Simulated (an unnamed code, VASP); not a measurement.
**Two plane-wave programs on AgCl**

```
Ag Cl
1.0
     3.33116    0.00000    0.00000
     0.00000    3.33116    0.00000
     0.00000    0.00000    3.33116
Ag Cl
1 1
Cartesian
  0.0000 0.0000 0.0000
  1.6656 1.6656 1.6656
```

Alike in both runs: task relaxation of cell and atoms; functional PBEsol; k mesh 10 × 10 × 10; occupations gaussian, width 0.02 eV; no spin polarisation.

|  | VASP | unnamed code |
| --- | --- | --- |
| version | VASP 6.6.1 | unnamed code |
| potentials or method | VASP PAW PBE potentials, release 64 (Ag, Cl), cutoff 600 eV | scalar-relativistic, plane waves, PAW |
| valence electrons in the cell | 18 | 26 |

The unnamed code gave:

```
gap on the k mesh at the Fermi level, each at its own relaxed structure (eV) : 0.45
relaxed volume (Å³/atom)                                                     : 18.48
relaxed cell length with the largest relative difference (Å)                 : 3.331
```

Problem. Which values does VASP return?

Solution. gap on the k mesh at the Fermi level, each at its own relaxed structure (eV): 0.45; relaxed volume (Å³/atom): 18.46; relaxed cell length with the largest relative difference (Å): 3.330.

VASP's potentials were made for PBE, not for PBEsol. VASP's potentials hold 18 valence electrons a cell and the unnamed code's 26, so a difference there can come from the potentials and not from the codes.

Cost of the runs:

- unnamed code: 0.8 s of wall time on 2 threads of an AMD EPYC 9R45 (Zen 5), started by `dft run input.yaml --threads 2 --pin off --max-ram 5120MiB --backend cpu --events-out ev --progress --plain --runs-dir out`.

Each run was timed once on a shared host, so it is rough. The unnamed code's time covers its whole relaxation, of 2 steps. The unnamed code was a development build. These times show the scale of the cost.
